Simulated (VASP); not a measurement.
# Ag (C2/m) in VASP: single point with PBE

Aim: the single point of Ag with PBE.

All numbers are computed with VASP 6.6.1; they aren't measurements. Logs are shortened: lines on timing, memory, paths and dates and some standing lists are left out, and cuts for length are marked.

**1. The cell of the first run**

The structure is monoclinic, space group C2/m (No. 12). Conventional cell: a = 5.935 Å, b = 3.539 Å, c = 7.860 Å, α = 90.00°, β = 102.17°, γ = 90.00°. Within 2.1 Å of Ag (site symmetry m) lie 1 Ag at 1.55 Å. Within 2.1 Å of Ag (site symmetry m) lie 1 Ag at 1.56 Å.

**2. Single point, PBE**

Contents of INCAR:

```
SYSTEM = Ag
PREC = Accurate
ENCUT = 630
EDIFF = 1E-6
ISMEAR = 0
SIGMA = 0.1
LREAL = .False.
LASPH = .True.
NELM = 120
ALGO = Normal
ISIF = 2
LWAVE = .False.
LCHARG = .False.
GGA = PE
NBANDS = 46
GGA_COMPAT = .False.
```

Contents of KPOINTS:

```
Automatic mesh
0
Gamma
  6 6 4
  0 0 0
```

Contents of POSCAR:

```
Ag
1.0
    2.9675470756     -1.7697371651      0.0000000000
    2.9675470756      1.7697371651      0.0000000000
   -1.6575207213      0.0000000000      7.6832707378
Ag
4
Direct
    0.0504000000      0.0504000000      0.0996000000
    0.9496000000      0.9496000000      0.9004000000
    0.5050000000      0.5050000000      0.6000000000
    0.4950000000      0.4950000000      0.4000000000
```

Potentials or basis: VASP PAW PBE potentials, release 64 (Ag_sv_GW).

On the command line:

```console
cat potpaw_PBE.64/Ag_sv_GW/POTCAR > POTCAR
mpirun -np 1 vasp_std > vasp.out
```

OUTCAR:

```text
SYSTEM = Ag
   PREC = Accurate
   ENCUT = 630
   EDIFF = 1E-6
   ISMEAR = 0
   LREAL = .False.
   LASPH = .True.
   NELM = 120
   ISIF = 2
   GGA = PE

 ion  position               nearest neighbor table
   1  0.050  0.050  0.100-   2 1.55
   2  0.950  0.950  0.900-   1 1.55
   3  0.505  0.505  0.600-   4 1.56
   4  0.495  0.495  0.400-   3 1.56

  LATTYP: Found a base centered monoclinic cell.
 ALAT       =     5.9350941512
 B/A-ratio  =     0.5963636364
 C/A-ratio  =     1.3243306311
 COS(beta)  =    -0.2108797750

  Lattice vectors:

 A1 = (   2.9675470756,  -1.7697371651,   0.0000000000)
 A2 = (   2.9675470756,   1.7697371651,   0.0000000000)
 A3 = (  -1.6575207213,   0.0000000000,   7.6832707378)

Analysis of symmetry for initial positions (statically):
=====================================================================
 Subroutine PRICEL returns:
 Original cell was already a primitive cell.

 Routine SETGRP: Setting up the symmetry group for a
 base centered monoclinic supercell.

 Subroutine GETGRP returns: Found  4 space group operations
 (whereof  4 operations were pure point group operations)
 out of a pool of  4 trial point group operations.

The static configuration has the point symmetry C_2h.

Analysis of symmetry for dynamics (positions and initial velocities):
=====================================================================
 Subroutine PRICEL returns:
 Original cell was already a primitive cell.

 Routine SETGRP: Setting up the symmetry group for a
 base centered monoclinic supercell.

 Subroutine GETGRP returns: Found  4 space group operations
 (whereof  4 operations were pure point group operations)
 out of a pool of  4 trial point group operations.

The dynamic configuration has the point symmetry C_2h.

 Subroutine INISYM returns: Found  4 space group operations
 (whereof  4 operations are pure point group operations),
 and found     1 'primitive' translations

----------------------------------------------------------------------------------------

                                     Primitive cell

  volume of cell :      80.7017

  direct lattice vectors                    reciprocal lattice vectors
     2.967547076 -1.769737165  0.000000000     0.168489324 -0.282527829  0.036348393
     2.967547076  1.769737165  0.000000000     0.168489324  0.282527829  0.036348393
    -1.657520721  0.000000000  7.683270738     0.000000000  0.000000000  0.130152904

  length of vectors
     3.455185274  3.455185274  7.860026983     0.330955937  0.330955937  0.130152904

  position of ions in fractional coordinates (direct lattice)
     0.050400000  0.050400000  0.099600000
     0.949600000  0.949600000  0.900400000
     0.505000000  0.505000000  0.600000000
     0.495000000  0.495000000  0.400000000

  ion indices of the primitive-cell ions
   primitive index   ion index
                 1           1
                 2           2
                 3           3
                 4           4

----------------------------------------------------------------------------------------

 KPOINTS: Automatic mesh

Automatic generation of k-mesh.
 Grid dimensions read from file:
 generate k-points for:    6    6    4

 Generating k-lattice:

  Cartesian coordinates                     Fractional coordinates (reciprocal lattice)
     0.028081554 -0.047087972  0.006058066     0.166666667  0.000000000 -0.000000000
     0.028081554  0.047087972  0.006058066     0.000000000  0.166666667 -0.000000000
     0.000000000  0.000000000  0.032538226     0.000000000  0.000000000  0.250000000

  Length of vectors
     0.055159323  0.055159323  0.032538226

  Shift w.r.t. Gamma in fractional coordinates (k-lattice)
     0.000000000  0.000000000  0.000000000

 Subroutine IBZKPT returns following result:
 ===========================================

 Found     47 irreducible k-points:

 Following reciprocal coordinates:
            Coordinates               Weight
  0.000000  0.000000  0.000000      1.000000
  0.166667  0.000000  0.000000      4.000000
  0.333333  0.000000  0.000000      4.000000
  0.500000  0.000000  0.000000      2.000000
  0.166667  0.166667 -0.000000      2.000000
  0.333333  0.166667  0.000000      4.000000
[... 16 lines left out ...]
 -0.333333  0.166667  0.250000      4.000000
 -0.166667  0.166667  0.250000      4.000000
 [... further k-points ...]
   k-points           NKPTS =     47   k-points in BZ     NKDIM =     47   number of bands    NBANDS=     46
   number of dos      NEDOS =    301   number of ions     NIONS =      4
   total plane-waves  NPLWV =  50176
   dimension x,y,z NGX =    28 NGY =   28 NGZ =   64
   dimension x,y,z NGXF=    56 NGYF=   56 NGZF=  128
   ions per type =               4
   NGX,Y,Z   is equivalent  to a cutoff of  13.47, 13.47, 13.54 a.u.
   NGXF,Y,Z  is equivalent  to a cutoff of  26.94, 26.94, 27.07 a.u.
 SYSTEM =  Ag
   PREC   = accura    normal or accurate (medium, high low for compatibility)
   ISTART =      0    job   : 0-new  1-cont  2-samecut
   ICHARG =      2    charge: 1-file 2-atom 10-const
   ISPIN  =      1    spin polarized calculation?
   LNONCOLLINEAR =      F non collinear calculations
   LSORBIT =      F    spin-orbit coupling
   LASPH  =      T    aspherical Exc in radial PAW
   ENCUT  =  630.0 eV  46.30 Ry    6.80 a.u.   7.07  7.07 16.09*2*pi/ulx,y,z
   NELM   =    120;   NELMIN=  2; NELMDL= -5     # of ELM steps
   EDIFF  = 0.1E-05   stopping-criterion for ELM
   LREAL  =      F    real-space projection
   EDIFFG = 0.1E-04   stopping-criterion for IOM
   NSW    =      0    number of steps for IOM
   IBRION =     -1    ionic relax: 0-MD 1-quasi-New 2-CG
   NFREE  =      0    steps in history (QN), initial steepest desc. (CG)
   ISIF   =      2    stress and relaxation
   ISYM   =      2    0-nonsym 1-usesym 2-fastsym
   POTIM  = 0.5000    time-step for ionic-motion
   TEBEG  =    0.0;   TEEND  =   0.0 temperature during run
   PSTRESS=    0.0 pullay stress
   NELECT =      76.0000    total number of electrons
   NUPDOWN=      -1.0000    fix difference up-down
   EMIN   =  10.00;   EMAX   =-10.00  energy-range for DOS
   EFERMI =   0.00;   METHOD = LEGACY
   ISMEAR =     0;   SIGMA  =   0.10  broadening in eV -4-tet -1-fermi 0-gaus
   EFERMI_NEDOS =   21; number of points for ismear=-14 and -15
   IALGO  =     38    algorithm
   IMIX   =      4    mixing-type and parameters
     AMIX     =   0.40;   BMIX     =  1.00
     AMIX_MAG =   1.60;   BMIX_MAG =  1.00
  volume/ion in A,a.u.               =      20.18       136.15
  Fermi-wavevector in a.u.,A,eV,Ry     =   1.604668  3.032383 35.034449  2.574959
  Thomas-Fermi vector in A             =   2.701136
   LORBIT       =      0    0 simple, 1 ext, 2 COOP (PROOUT), +10 PAW based schemes
   GGA     = PE    functional components
   LHFCALC =     F    Hartree Fock is set to
   AEXX    =    0.0000 exact exchange contribution
   IVDW    =     0    specifies the selected vdW correction
   LEPSILON=     F    determine dielectric tensor
   LRPA    =     F    only Hartree local field effects (RPA)
 non-spin polarized calculation
 Gauss-broadening in eV      SIGMA  =   0.10
  energy-cutoff  :      630.00
  volume of cell :       80.70
 maximum number of plane-waves:      2916
   NGX = 15   NGY = 15   NGZ = 33

 number of electron      76.0000011 magnetization

 Free energy of the ion-electron system (eV)
  ---------------------------------------------------
  ext. energy  EPLUGINS =         0.00000000
  ---------------------------------------------------
  free energy    TOTEN  =        46.92418499 eV

  energy without entropy =       46.93304629  energy(sigma->0) =       46.92861564

 E-fermi :   6.0286     XC(G=0): -11.1849

 val. band max:        6.0087052309   @ k =   0.5000   0.5000   0.2500
 cond. band min:       6.0613214069   @ k =  -0.1667   0.5000   0.2500
 fundamental gap:      0.0526161761
 Fermi energy:         6.0286419429

 k-point     1 :       0.0000    0.0000    0.0000
  band No.  band energies     occupation
      1     -89.9415      2.00000
      2     -89.7997      2.00000
      3     -86.8488      2.00000
      4     -86.8168      2.00000
      5     -57.2965      2.00000
      6     -57.1054      2.00000
[... 38 lines left out ...]
     45      17.7203      0.00000
     46      17.8881      0.00000

 k-point     2 :       0.1667    0.0000    0.0000
  band No.  band energies     occupation
      1     -89.9414      2.00000
      2     -89.7996      2.00000
      3     -86.8487      2.00000
      4     -86.8168      2.00000
      5     -57.2962      2.00000
      6     -57.1054      2.00000
[... 38 lines left out ...]
     45      16.0774      0.00000
     46      17.0378      0.00000

 k-point     3 :       0.3333    0.0000    0.0000
  band No.  band energies     occupation
      1     -89.9411      2.00000
      2     -89.7993      2.00000
      3     -86.8485      2.00000
      4     -86.8166      2.00000
      5     -57.2955      2.00000
      6     -57.1055      2.00000
[... 38 lines left out ...]
     45      14.0342      0.00000
     46      15.1618      0.00000

 k-point     4 :       0.5000    0.0000    0.0000
  band No.  band energies     occupation
      1     -89.9410      2.00000
      2     -89.7992      2.00000
      3     -86.8484      2.00000
      4     -86.8166      2.00000
      5     -57.2952      2.00000
      6     -57.1056      2.00000
[... 920 lines left out ...]
     45      12.2002      0.00000
     46      13.8782      0.00000

 k-point    23 :      -0.3333    0.1667    0.2500
  band No.  band energies     occupation
      1     -89.9410      2.00000
      2     -89.7992      2.00000
      3     -86.8483      2.00000
      4     -86.8166      2.00000
      5     -57.2952      2.00000
      6     -57.1055      2.00000
[... 38 lines left out ...]
     45      12.9599      0.00000
     46      13.3762      0.00000

 k-point    24 :      -0.1667    0.1667    0.2500
  band No.  band energies     occupation
      1     -89.9412      2.00000
      2     -89.7994      2.00000
      3     -86.8485      2.00000
      4     -86.8167      2.00000
      5     -57.2956      2.00000
      6     -57.1056      2.00000
[... 38 lines left out ...]
     45      14.4438      0.00000
     46      16.1572      0.00000

 [... further k-points ...]

------------------------ aborting loop because EDIFF is reached ----------------------------------------

  FORCE on cell =-STRESS in cart. coord.  units (eV):
  Direction    XX          YY          ZZ          XY          YZ          ZX
  --------------------------------------------------------------------------------------
  -------------------------------------------------------------------------------------
  Total        5.5628804     -3.4418313    302.3917515      0.0000000      0.0000000      0.1272077
  in kB      110.4403525    -68.3309797   6003.4099678      0.0000000      0.0000000      2.5254664
  external PRESSURE =    2015.1731135 kB  Pullay stress =       0.0000000 kB

 VOLUME and BASIS-vectors are now :
 -----------------------------------------------------------------------------
  energy-cutoff  :      630.00
  volume of cell :       80.70
      direct lattice vectors                 reciprocal lattice vectors
     2.967547076 -1.769737165  0.000000000     0.168489324 -0.282527829  0.036348393
     2.967547076  1.769737165  0.000000000     0.168489324  0.282527829  0.036348393
    -1.657520721  0.000000000  7.683270738     0.000000000  0.000000000  0.130152904

 POSITION                                       TOTAL-FORCE (eV/Angst)
 -----------------------------------------------------------------------------------
      0.13404      0.00000      0.76525        18.088400      0.000000    101.366816
      4.14353      0.00000      6.91802       -18.088400      0.000000   -101.366816
      2.00271      0.00000      4.60996       -17.578300      0.000000     98.593046
      2.27486      0.00000      3.07331        17.578300      0.000000    -98.593046
 -----------------------------------------------------------------------------------
    total drift:                                0.000000      0.000000      0.000000

  FREE ENERGIE OF THE ION-ELECTRON SYSTEM (eV)
  ---------------------------------------------------
  free  energy   TOTEN  =        46.9241849890 eV

  energy  without entropy=       46.9330462924  energy(sigma->0) =       46.92861564
```

Wall time 5.4 min (1 thread of Intel Xeon Platinum 8259CL at 2.50GHz (Skylake/Cascade Lake), shared host); peak memory 0.34 GiB.

Results:

| Item | Value |
| --- | --- |
| Free energy | 46.9242 eV |
| Pressure | 201.5 GPa |
| Largest force | 102.968 eV/Å |
| Band gap on the k mesh | zero (bands 38 and 39 overlap by 0.61 eV) |

Forces in eV/Å, atoms in the order of the input:
```
Ag    18.088    0.000  101.367
Ag   -18.088    0.000 -101.367
Ag   -17.578    0.000   98.593
Ag    17.578    0.000  -98.593
```

Caveat: atoms lie so close that the PAW spheres overlap strongly, which falsifies energies and pressures; the stress differs along the axes, from -7 to 600 GPa; forces of over 1 eV/Å act on the atoms, so gaps and moduli don't describe the material at rest.

The gap in the log of VASP goes by the Fermi energy; the results here count the filled bands.